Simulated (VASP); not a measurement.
# PtSe2 in VASP: single point with PBE+D4

Aim: the single point of PtSe2 with PBE+D4.

All numbers are computed with VASP 6.6.1; they aren't measurements. Logs are shortened: lines on timing, memory, paths and dates and some standing lists are left out, and cuts for length are marked.

## 1. The cell of the first run

The cell holds a slab with vacuum, 3 atoms: a = 3.682 Å, b = 3.682 Å, c = 23.780 Å, α = 90.00°, β = 90.00°, γ = 120.00°.

## 2. Single point, PBE+D4

Input file INCAR:

```
SYSTEM = PtSe2
  PREC = Accurate
  ENCUT = 400
  EDIFF = 1E-6
  ISMEAR = 0
  SIGMA = 0.04
  LREAL = .False.
  LASPH = .True.
  NELM = 120
  ALGO = Normal
  ISIF = 2
  LWAVE = .False.
  LCHARG = .False.
  LDIPOL = .True.
  IDIPOL = 3
  DIPOL = 0.5 0.5 0.622
  GGA = PE
  IVDW = 13
  NBANDS = 18
  GGA_COMPAT = .False.
  NELMDL = -8
```

Input file KPOINTS:

```
Automatic mesh
0
Gamma
  12 12 1
  0 0 0
```

Input file POSCAR:

```
PtSe2
1.0
    3.6821726473      0.0000000000      0.0000000000
   -1.8410863237      3.1888550536      0.0000000000
    0.0000000000      0.0000000000     23.7800000000
Se Pt
2 1
Direct
    0.0000000000      0.0000000000      0.5659549693
    0.3333333333      0.6666666667      0.6781315747
    0.6666666667      0.3333333333      0.6218385709
```

Potentials or basis: VASP PAW PBE potentials, release 64 (Se, Pt).

Started as:

```sh
> cat potpaw_PBE.64/Se/POTCAR potpaw_PBE.64/Pt/POTCAR > POTCAR
> mpirun -np 1 vasp_std > vasp.out
```

OUTCAR:

```text
SYSTEM = PtSe2
   PREC = Accurate
   ENCUT = 400
   EDIFF = 1E-6
   ISMEAR = 0
   LREAL = .False.
   LASPH = .True.
   NELM = 120
   ISIF = 2
   GGA = PE
   IVDW = 13
   NELMDL = -8

 ion  position               nearest neighbor table
   1  0.000  0.000  0.566-   3 2.51   3 2.51   3 2.51
   2  0.333  0.667  0.678-   3 2.51   3 2.51   3 2.51
   3  0.667  0.333  0.622-   1 2.51   1 2.51   1 2.51   2 2.51   2 2.51   2 2.51

  LATTYP: Found a hexagonal cell.
 ALAT       =     3.6821726473
 C/A-ratio  =     6.4581436771

  Lattice vectors:

 A1 = (   3.6821726473,   0.0000000000,   0.0000000000)
 A2 = (  -1.8410863237,   3.1888550536,   0.0000000000)
 A3 = (   0.0000000000,   0.0000000000,  23.7800000000)

Analysis of symmetry for initial positions (statically):
=====================================================================
 Subroutine PRICEL returns:
 Original cell was already a primitive cell.

 Routine SETGRP: Setting up the symmetry group for a
 hexagonal supercell.

 Subroutine GETGRP returns: Found  6 space group operations
 (whereof  6 operations were pure point group operations)
 out of a pool of 24 trial point group operations.

The static configuration has the point symmetry C_3v.

Analysis of symmetry for dynamics (positions and initial velocities):
=====================================================================
 Subroutine PRICEL returns:
 Original cell was already a primitive cell.

 Routine SETGRP: Setting up the symmetry group for a
 hexagonal supercell.

 Subroutine GETGRP returns: Found  6 space group operations
 (whereof  6 operations were pure point group operations)
 out of a pool of 24 trial point group operations.

The dynamic configuration has the point symmetry C_3v.

 Subroutine INISYM returns: Found  6 space group operations
 (whereof  6 operations are pure point group operations),
 and found     1 'primitive' translations

----------------------------------------------------------------------------------------

                                     Primitive cell

  volume of cell :     279.2227

  direct lattice vectors                    reciprocal lattice vectors
     3.682172647  0.000000000  0.000000000     0.271578792  0.156796089  0.000000000
    -1.841086324  3.188855054  0.000000000     0.000000000  0.313592178  0.000000000
     0.000000000  0.000000000 23.780000000     0.000000000  0.000000000  0.042052145

  length of vectors
     3.682172647  3.682172647 23.780000000     0.313592177  0.313592178  0.042052145

  position of ions in fractional coordinates (direct lattice)
     0.000000000  0.000000000  0.565954969
     0.333333333  0.666666667  0.678131575
[... 83 lines left out ...]
   PSTRESS=    0.0 pullay stress
   NELECT =      22.0000    total number of electrons
   NUPDOWN=      -1.0000    fix difference up-down
   EMIN   =  10.00;   EMAX   =-10.00  energy-range for DOS
   EFERMI =   0.00;   METHOD = LEGACY
   ISMEAR =     0;   SIGMA  =   0.04  broadening in eV -4-tet -1-fermi 0-gaus
   EFERMI_NEDOS =   21; number of points for ismear=-14 and -15
   IALGO  =     38    algorithm
   IMIX   =      4    mixing-type and parameters
     AMIX     =   0.40;   BMIX     =  1.00
     AMIX_MAG =   1.60;   BMIX_MAG =  1.00
  volume/ion in A,a.u.               =      93.07       628.10
  Fermi-wavevector in a.u.,A,eV,Ry     =   0.701830  1.326267  6.701765  0.492566
  Thomas-Fermi vector in A             =   1.786364
   LORBIT       =      0    0 simple, 1 ext, 2 COOP (PROOUT), +10 PAW based schemes
   GGA     = PE    functional components
   LHFCALC =     F    Hartree Fock is set to
   AEXX    =    0.0000 exact exchange contribution
   IVDW    =    13    specifies the selected vdW correction
   LEPSILON=     F    determine dielectric tensor
   LRPA    =     F    only Hartree local field effects (RPA)
 non-spin polarized calculation
 Gauss-broadening in eV      SIGMA  =   0.04
  energy-cutoff  :      400.00
  volume of cell :      279.22
 maximum number of plane-waves:      5142
   NGX = 13   NGY = 13   NGZ = 77

 dipolmoment           0.000000      0.000000     -0.000015 electrons x Angstroem

 number of electron      22.0000006 magnetization

 dipolmoment           0.000000      0.000000      0.000002 electrons x Angstroem

 Free energy of the ion-electron system (eV)
  ---------------------------------------------------
  ext. energy  EPLUGINS =         0.00000000
  ---------------------------------------------------
  free energy    TOTEN  =       -14.27256179 eV

  energy without entropy =      -14.27256179  energy(sigma->0) =      -14.27256179

 E-fermi :  -2.9675     XC(G=0):  -2.8714

 val. band max:       -3.1842260374   @ k =   0.0833  -0.0000   0.0000
 cond. band min:      -1.8329909511   @ k =   0.2500   0.0000   0.0000
 fundamental gap:      1.3512350864
 Fermi energy:        -2.9675344231

 k-point     1 :       0.0000    0.0000    0.0000
  band No.  band energies     occupation
      1     -17.3269      2.00000
      2     -15.5614      2.00000
      3      -8.4607      2.00000
      4      -8.3424      2.00000
      5      -8.3424      2.00000
      6      -6.1391      2.00000
[... 376 lines left out ...]
      5      -8.1877      2.00000
      6      -6.7443      2.00000
[... 10 lines left out ...]
     17       5.5767      0.00000
     18       5.8833      0.00000

------------------------ aborting loop because EDIFF is reached ----------------------------------------

 vacuum level on the upper side and lower side of the slab       (xc-potential included)        -0.007        -0.007

  DFT-D4 for vdW energy calculation

  Edisp (eV):   -1.02749

  FORCE on cell =-STRESS in cart. coord.  units (eV):
  Direction    XX          YY          ZZ          XY          YZ          ZX
  --------------------------------------------------------------------------------------
  -------------------------------------------------------------------------------------
  Total       0.44030     0.44030     0.05531    -0.00000     0.00000     0.00000
  in kB       2.52641     2.52641     0.31738    -0.00000     0.00000     0.00000
  external pressure =        1.79 kB  Pullay stress =        0.00 kB

 VOLUME and BASIS-vectors are now :
 -----------------------------------------------------------------------------
  energy-cutoff  :      400.00
  volume of cell :      279.22
      direct lattice vectors                 reciprocal lattice vectors
     3.682172647  0.000000000  0.000000000     0.271578792  0.156796089  0.000000000
    -1.841086324  3.188855054  0.000000000     0.000000000  0.313592178  0.000000000
     0.000000000  0.000000000 23.780000000     0.000000000  0.000000000  0.042052145

 POSITION                                       TOTAL-FORCE (eV/Angst)
 -----------------------------------------------------------------------------------
      0.00000      0.00000     13.45841        -0.000000      0.000000     -0.064787
     -0.00000      2.12590     16.12597         0.000000      0.000000     -0.016177
      1.84109      1.06295     14.78732        -0.000000     -0.000000      0.080964
 -----------------------------------------------------------------------------------
    total drift:                                0.000000     -0.000000     -0.000068

  FREE ENERGIE OF THE ION-ELECTRON SYSTEM (eV)
  ---------------------------------------------------
  free  energy   TOTEN  =       -15.3000506370 eV

  energy  without entropy=      -15.3000506370  energy(sigma->0) =      -15.30005064

 vacuum level on the upper side and lower side of the slab         2.406         2.406
```

stdout:

```text
POSCAR found type information on POSCAR SePt
 POSCAR found :  2 types and       3 ions
 scaLAPACK will be used
 LDA part: xc-table for (Slater+PW92), standard interpolation
 POSCAR, INCAR and KPOINTS ok, starting setup
 FFT: planning ... GRIDC
 FFT: planning ... GRID_SOFT
 FFT: planning ... GRID
 WAVECAR not read
 entering main loop
```

It took 2.3 min on 1 thread of Intel Xeon 8481C, shared host; peak memory 0.3 GiB.

Results:

```yaml
Free_energy: -15.3001 eV
Largest_force: 0.081 eV/Å
Band_gap_on_the_k_mesh: 1.35 eV (least direct gap 1.67 eV)
Dispersion_energy_per_atom: -0.342 eV
```

Forces in eV/Å, atoms in the order of the input:
```
Se   0.000  0.000 -0.065
Se   0.000  0.000 -0.016
Pt   0.000  0.000  0.081
```

Caveat: spin-orbit coupling is left out, which moves the levels of the heavy elements.
